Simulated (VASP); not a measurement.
# BW16 (a cell with a defect) in VASP: relaxation of the atoms with PBE

Aim: the relaxation of the atoms of BW16 (a cell with a defect) with PBE.

Everything below comes from runs of VASP 6.6.1. Logs are shortened: lines on timing, memory, paths and dates and some standing lists are left out, and cuts for length are marked.

### Step 1. The cell of the first run

The cell holds a defect, 17 atoms: a = 6.320 Å, b = 6.320 Å, c = 6.320 Å, α = 90.00°, β = 90.00°, γ = 90.00°.

### Step 2. Relaxation of the atoms, PBE

File INCAR:

```
SYSTEM = BW16
  PREC = Accurate
  ENCUT = 520
  EDIFF = 1E-7
  ISMEAR = -1
  SIGMA = 0.1
  LREAL = Auto
  LASPH = .TRUE.
  NELM = 80
  ALGO = Normal
  ISIF = 2
  LWAVE = .FALSE.
  LCHARG = .FALSE.
  GGA = PE
  IBRION = 2
  NSW = 45
  EDIFFG = -0.08
  KPAR = 2
```

File KPOINTS:

```
Automatic mesh
0
G
  2 2 2
  0 0 0
```

File POSCAR:

```
BW16
1.0
    6.3200000000      0.0000000000      0.0000000000
    0.0000000000      6.3200000000      0.0000000000
    0.0000000000      0.0000000000      6.3200000000
W B
16 1
Direct
    0.0000000000      0.0000000000      0.0000000000
    0.5000000000      0.0000000000      0.0000000000
    0.0000000000      0.5000000000      0.0000000000
    0.0000000000      0.0000000000      0.5000000000
    0.2500000000      0.2500000000      0.2500000000
    0.5000000000      0.5000000000      0.0000000000
    0.5000000000      0.0000000000      0.5000000000
    0.7500000000      0.2500000000      0.2500000000
    0.0000000000      0.5000000000      0.5000000000
    0.2500000000      0.7500000000      0.2500000000
    0.2500000000      0.2500000000      0.7500000000
    0.5000000000      0.5000000000      0.5000000000
    0.7500000000      0.7500000000      0.2500000000
    0.7500000000      0.2500000000      0.7500000000
    0.2500000000      0.7500000000      0.7500000000
    0.7500000000      0.7500000000      0.7500000000
    0.2584196000     -0.0045974000      0.1218583000
```

Potentials or basis: VASP PAW PBE potentials, release 64 (W_sv, B).

On the command line:

```bash
> cat potpaw_PBE.64/W_sv/POTCAR potpaw_PBE.64/B/POTCAR > POTCAR
> mpirun -np 4 vasp_std > vasp.out
```

OUTCAR:

```text
SYSTEM = BW16
   PREC = Accurate
   ENCUT = 520
   EDIFF = 1E-7
   ISMEAR = -1
   LREAL = Auto
   LASPH = .TRUE.
   NELM = 80
   ISIF = 2
   GGA = PE
   IBRION = 2
   NSW = 45
   EDIFFG = -0.08

 ion  position               nearest neighbor table
   1  0.000  0.000  0.000-  17 1.81   8 2.74  10 2.74  11 2.74  13 2.74  14 2.74  15 2.74  16 2.74
                             5 2.74   2 3.16   3 3.16   4 3.16   4 3.16   3 3.16   2 3.16
   2  0.500  0.000  0.000-  17 1.71   8 2.74  10 2.74  11 2.74  13 2.74  14 2.74  15 2.74  16 2.74
                             5 2.74   7 3.16   1 3.16   6 3.16   7 3.16   6 3.16   1 3.16
   3  0.000  0.500  0.000-   5 2.74   8 2.74  10 2.74  11 2.74  13 2.74  14 2.74  15 2.74  16 2.74
                             6 3.16   1 3.16   9 3.16   9 3.16   1 3.16   6 3.16
   4  0.000  0.000  0.500-   5 2.74   8 2.74  10 2.74  11 2.74  13 2.74  14 2.74  15 2.74  16 2.74
                             7 3.16   1 3.16   9 3.16   1 3.16   9 3.16   7 3.16
   5  0.250  0.250  0.250-  17 1.80   2 2.74   3 2.74   4 2.74   6 2.74   7 2.74   9 2.74  12 2.74
                             1 2.74  11 3.16   8 3.16  10 3.16  11 3.16  10 3.16   8 3.16
   6  0.500  0.500  0.000-   5 2.74   8 2.74  10 2.74  11 2.74  13 2.74  14 2.74  15 2.74  16 2.74
                             3 3.16  12 3.16   2 3.16  12 3.16   2 3.16   3 3.16
   7  0.500  0.000  0.500-   5 2.74   8 2.74  10 2.74  11 2.74  13 2.74  14 2.74  15 2.74  16 2.74
                             4 3.16  12 3.16   2 3.16   2 3.16  12 3.16   4 3.16
   8  0.750  0.250  0.250-   1 2.74   2 2.74   3 2.74   4 2.74   6 2.74   7 2.74   9 2.74  12 2.74
                             5 3.16  13 3.16  14 3.16  14 3.16  13 3.16   5 3.16
   9  0.000  0.500  0.500-   5 2.74   8 2.74  10 2.74  11 2.74  13 2.74  14 2.74  15 2.74  16 2.74
                             4 3.16  12 3.16   3 3.16   3 3.16   4 3.16  12 3.16
  10  0.250  0.750  0.250-  17 1.75   2 2.74   3 2.74   4 2.74   6 2.74   7 2.74   9 2.74  12 2.74
                             1 2.74  13 3.16  15 3.16   5 3.16  15 3.16   5 3.16  13 3.16
  11  0.250  0.250  0.750-   1 2.74   2 2.74   3 2.74   4 2.74   6 2.74   7 2.74   9 2.74  12 2.74
                             5 3.16  14 3.16  15 3.16   5 3.16  15 3.16  14 3.16
  12  0.500  0.500  0.500-   5 2.74   8 2.74  10 2.74  11 2.74  13 2.74  14 2.74  15 2.74  16 2.74
                             7 3.16   6 3.16   9 3.16   6 3.16   7 3.16   9 3.16
  13  0.750  0.750  0.250-   1 2.74   2 2.74   3 2.74   4 2.74   6 2.74   7 2.74   9 2.74  12 2.74
                            10 3.16   8 3.16  16 3.16  16 3.16   8 3.16  10 3.16
  14  0.750  0.250  0.750-   1 2.74   2 2.74   3 2.74   4 2.74   6 2.74   7 2.74   9 2.74  12 2.74
                            11 3.16   8 3.16  16 3.16   8 3.16  16 3.16  11 3.16
  15  0.250  0.750  0.750-   1 2.74   2 2.74   3 2.74   4 2.74   6 2.74   7 2.74   9 2.74  12 2.74
                            17 2.82  10 3.16  16 3.16  11 3.16  10 3.16  11 3.16  16 3.16
  16  0.750  0.750  0.750-   1 2.74   2 2.74   3 2.74   4 2.74   6 2.74   7 2.74   9 2.74  12 2.74
                            13 3.16  14 3.16  15 3.16  13 3.16  14 3.16  15 3.16
  17  0.258  0.995  0.122-   2 1.71  10 1.75   5 1.80   1 1.81  15 2.82

  LATTYP: Found a simple cubic cell.
 ALAT       =     6.3200000000

  Lattice vectors:

 A1 = (   6.3200000000,   0.0000000000,   0.0000000000)
 A2 = (   0.0000000000,   6.3200000000,   0.0000000000)
 A3 = (   0.0000000000,   0.0000000000,   6.3200000000)

Analysis of symmetry for initial positions (statically):
=====================================================================
 Subroutine PRICEL returns:
 Original cell was already a primitive cell.

 Routine SETGRP: Setting up the symmetry group for a
 simple cubic supercell.

 Subroutine GETGRP returns: Found  1 space group operations
 (whereof  1 operations were pure point group operations)
 out of a pool of 48 trial point group operations.

The static configuration has the point symmetry C_1 .

Analysis of symmetry for dynamics (positions and initial velocities):
=====================================================================
 Subroutine PRICEL returns:
 Original cell was already a primitive cell.

 Routine SETGRP: Setting up the symmetry group for a
 simple cubic supercell.

 Subroutine GETGRP returns: Found  1 space group operations
 (whereof  1 operations were pure point group operations)
 out of a pool of 48 trial point group operations.

The dynamic configuration has the point symmetry C_1 .

 Subroutine INISYM returns: Found  1 space group operations
 (whereof  1 operations are pure point group operations),
 and found     1 'primitive' translations

----------------------------------------------------------------------------------------

                                     Primitive cell

[... 83 lines left out ...]
  0.500000  0.000000  0.500000      1.000000
  0.500000  0.500000  0.500000      1.000000
   k-points           NKPTS =      8   k-points in BZ     NKDIM =      8   number of bands    NBANDS=    136
   number of dos      NEDOS =    301   number of ions     NIONS =     17
   total plane-waves  NPLWV = 110592
   dimension x,y,z NGX =    48 NGY =   48 NGZ =   48
   dimension x,y,z NGXF=    96 NGYF=   96 NGZF=   96
   ions per type =              16   1
   NGX,Y,Z   is equivalent  to a cutoff of  12.63, 12.63, 12.63 a.u.
   NGXF,Y,Z  is equivalent  to a cutoff of  25.25, 25.25, 25.25 a.u.
 SYSTEM =  BW16
   PREC   = accura    normal or accurate (medium, high low for compatibility)
   ISTART =      0    job   : 0-new  1-cont  2-samecut
   ICHARG =      2    charge: 1-file 2-atom 10-const
   ISPIN  =      1    spin polarized calculation?
   LNONCOLLINEAR =      F non collinear calculations
   LSORBIT =      F    spin-orbit coupling
   LASPH  =      T    aspherical Exc in radial PAW
   ENCUT  =  520.0 eV  38.22 Ry    6.18 a.u.  11.75 11.75 11.75*2*pi/ulx,y,z
   NELM   =     80;   NELMIN=  2; NELMDL= -5     # of ELM steps
   EDIFF  = 0.1E-06   stopping-criterion for ELM
   LREAL  =      T    real-space projection
   EDIFFG = -.8E-01   stopping-criterion for IOM
   NSW    =     45    number of steps for IOM
   IBRION =      2    ionic relax: 0-MD 1-quasi-New 2-CG
   NFREE  =      1    steps in history (QN), initial steepest desc. (CG)
   ISIF   =      2    stress and relaxation
   ISYM   =      2    0-nonsym 1-usesym 2-fastsym
   POTIM  = 0.5000    time-step for ionic-motion
   TEBEG  =    0.0;   TEEND  =   0.0 temperature during run
   PSTRESS=    0.0 pullay stress
   NELECT =     227.0000    total number of electrons
   NUPDOWN=      -1.0000    fix difference up-down
   EMIN   =  10.00;   EMAX   =-10.00  energy-range for DOS
   EFERMI =   0.00;   METHOD = LEGACY
   ISMEAR =    -1;   SIGMA  =   0.10  broadening in eV -4-tet -1-fermi 0-gaus
   EFERMI_NEDOS =   21; number of points for ismear=-14 and -15
   IALGO  =     38    algorithm
   IMIX   =      4    mixing-type and parameters
     AMIX     =   0.40;   BMIX     =  1.00
     AMIX_MAG =   1.60;   BMIX_MAG =  1.00
  volume/ion in A,a.u.               =      14.85       100.21
  Fermi-wavevector in a.u.,A,eV,Ry     =   1.580155  2.986060 33.972251  2.496890
  Thomas-Fermi vector in A             =   2.680426
   LORBIT       =      0    0 simple, 1 ext, 2 COOP (PROOUT), +10 PAW based schemes
   GGA     = PE    functional components
   LHFCALC =     F    Hartree Fock is set to
   AEXX    =    0.0000 exact exchange contribution
   IVDW    =     0    specifies the selected vdW correction
   LEPSILON=     F    determine dielectric tensor
   LRPA    =     F    only Hartree local field effects (RPA)
 conjugate gradient relaxation of ions
 non-spin polarized calculation
  energy-cutoff  :      520.00
  volume of cell :      252.44
 maximum number of plane-waves:      6859
 NGX is ok and might be reduce to    48

--------------------------------------- Ionic step        1  -------------------------------------------

 number of electron     227.0000009 magnetization

 Free energy of the ion-electron system (eV)
  ---------------------------------------------------
  ext. energy  EPLUGINS =         0.00000000
  ---------------------------------------------------
  free energy    TOTEN  =      -205.06220198 eV

  energy without entropy =     -204.84703326  energy(sigma->0) =     -204.95461762

------------------------ aborting loop because EDIFF is reached ----------------------------------------

  FORCE on cell =-STRESS in cart. coord.  units (eV):
  Direction    XX          YY          ZZ          XY          YZ          ZX
  --------------------------------------------------------------------------------------
  -------------------------------------------------------------------------------------
  Total       44.9036285     42.3319922     31.0398338      0.1944514     -1.7517945     -3.2491654
  in kB      284.9973253    268.6754936    197.0056743      1.2341573    -11.1184055    -20.6220184
  external PRESSURE =     250.2261644 kB  Pullay stress =       0.0000000 kB
[... 134 lines left out ...]
  FREE ENERGIE OF THE ION-ELECTRON SYSTEM (eV)
  ---------------------------------------------------
  free  energy   TOTEN  =      -209.2389071846 eV

  energy  without entropy=     -208.9918040465  energy(sigma->0) =     -209.11535562

[... ionic steps 4 to 38 ...]

--------------------------------------- Ionic step       39  -------------------------------------------

 number of electron     226.9999995 magnetization

------------------------ aborting loop because EDIFF is reached ----------------------------------------
[... 97 lines left out ...]
--------------------------------------- Ionic step       41  -------------------------------------------

 number of electron     226.9999995 magnetization

 Free energy of the ion-electron system (eV)
  ---------------------------------------------------
  ext. energy  EPLUGINS =         0.00000000
  ---------------------------------------------------
  free energy    TOTEN  =      -211.11219161 eV

  energy without entropy =     -210.84189685  energy(sigma->0) =     -210.97704423

 E-fermi :  11.6122     XC(G=0): -13.7548

 val. band max:       11.4357639954   @ k =   0.0000   0.5000   0.0000
 cond. band min:      11.6448260504   @ k =   0.5000   0.0000   0.5000
 fundamental gap:      0.2090620551
 Fermi energy:        11.6121774967

 k-point     1 :       0.0000    0.0000    0.0000
  band No.  band energies     occupation
      1     -62.3658      2.00000
      2     -62.2968      2.00000
      3     -62.2967      2.00000
      4     -62.2872      2.00000
      5     -62.2592      2.00000
      6     -62.2503      2.00000
[... 1013 lines left out ...]
    124      14.0434      0.00000
    125      14.1009      0.00000
 [bands above 125 left out]

------------------------ aborting loop because EDIFF is reached ----------------------------------------

  FORCE on cell =-STRESS in cart. coord.  units (eV):
  Direction    XX          YY          ZZ          XY          YZ          ZX
  --------------------------------------------------------------------------------------
  -------------------------------------------------------------------------------------
  Total       46.0382857     21.3605801     21.3686115     -0.0021204     -0.0009640      0.0245805
  in kB      292.1988428    135.5727452    135.6237198     -0.0134579     -0.0061182      0.1560091
  external PRESSURE =     187.7984359 kB  Pullay stress =       0.0000000 kB
[... 32 lines left out ...]
  FREE ENERGIE OF THE ION-ELECTRON SYSTEM (eV)
  ---------------------------------------------------
  free  energy   TOTEN  =      -211.1121916134 eV

  energy  without entropy=     -210.8418968514  energy(sigma->0) =     -210.97704423

 reached required accuracy - stopping structural energy minimisation
```

Run time: 1.8 h. Hardware: 4 MPI ranks of AMD EPYC 7R43 (Zen 3), shared host; peak memory 0.26 GiB.

What came out:

```yaml
Free_energy: -211.1122 eV
Energy_gained_by_relaxing: 355.9 meV/atom
Ionic_steps: 41
Pressure_after_relaxing: 18.8 GPa
Largest_force_after_relaxing: 0.054 eV/Å
Band_gap_on_the_k_mesh: zero (an odd number of electrons rules out a gap without spin polarisation)
```

Forces on the atoms (eV/Å):
```
W   -0.002  0.007  0.052
W    0.047  0.008  0.025
W   -0.010  0.006 -0.003
W    0.002  0.007 -0.020
W   -0.004 -0.006 -0.004
W    0.002  0.005 -0.002
W   -0.008  0.006 -0.015
W   -0.008  0.031  0.001
W    0.010 -0.009  0.007
W   -0.005 -0.023  0.014
W   -0.009  0.005  0.013
W   -0.021 -0.009  0.005
W   -0.009 -0.004 -0.028
W    0.007  0.011 -0.030
W   -0.010 -0.032 -0.001
W    0.008  0.012 -0.006
B    0.009 -0.015 -0.007
```

Stress tensor (GPa, compression positive):
```
29.22  0.00  0.02
 0.00 13.56  0.00
 0.02  0.00 13.56
```

The path:
```csv
step,energy change (eV),largest force (eV/Å),pressure (GPa)
1,0.0000,13.5223,25.02
3,-4.1767,2.0789,20.45
5,-4.1962,1.9561,20.30
7,-4.5065,0.7970,19.74
9,-4.5444,0.3729,19.66
11,-4.5715,0.5423,19.62
13,-4.7202,2.0866,19.54
15,-4.8494,3.5895,19.64
17,-4.8529,3.7328,19.67
19,-4.8620,3.7534,19.68
21,-4.8798,3.7817,19.76
23,-4.9294,3.4463,19.71
25,-5.1174,2.1755,19.54
27,-5.2937,3.3173,19.63
29,-5.4236,1.8769,19.38
31,-5.8788,1.3557,19.04
33,-5.9902,0.7823,18.87
35,-6.0390,0.2443,18.79
37,-6.0457,0.1526,18.79
39,-6.0493,0.0914,18.78
41,-6.0500,0.0539,18.78
```

Final structure:
```cif
data_structure
_symmetry_space_group_name_H-M 'P 1'
_symmetry_Int_Tables_number 1
_cell_length_a 6.3200
_cell_length_b 6.3200
_cell_length_c 6.3200
_cell_angle_alpha 90.000
_cell_angle_beta 90.000
_cell_angle_gamma 90.000
_cell_volume 252.44
loop_
_atom_site_label
_atom_site_type_symbol
_atom_site_fract_x
_atom_site_fract_y
_atom_site_fract_z
_atom_site_occupancy
W1 W 0.94802 0.99939 0.00635 1
W2 W 0.55235 0.99938 0.00693 1
W3 W 0.99878 0.49967 0.00726 1
W4 W 0.99864 0.99972 0.50736 1
W5 W 0.25054 0.24774 0.25517 1
W6 W 0.50237 0.49968 0.00730 1
W7 W 0.50247 0.99973 0.50732 1
W8 W 0.75066 0.25990 0.26774 1
W9 W 0.00525 0.49981 0.50719 1
W10 W 0.25055 0.75221 0.25492 1
W11 W 0.25063 0.24770 0.75918 1
W12 W 0.49592 0.49981 0.50709 1
W13 W 0.75067 0.73905 0.26798 1
W14 W 0.75037 0.26032 0.74669 1
W15 W 0.25064 0.75222 0.75936 1
W16 W 0.75037 0.73867 0.74650 1
B1 B 0.25017 0.00041 0.00750 1
```

Caveat: the k points lie up to 0.50 Å⁻¹ apart, too coarse for converged energies and pressures of a metal; spin-orbit coupling is left out, which moves the levels of the heavy elements; the relaxation stopped at a loose force limit of 0.08 eV/Å, so its end isn't a converged minimum.

The gap in the log of VASP goes by the Fermi energy; the results here count the filled bands.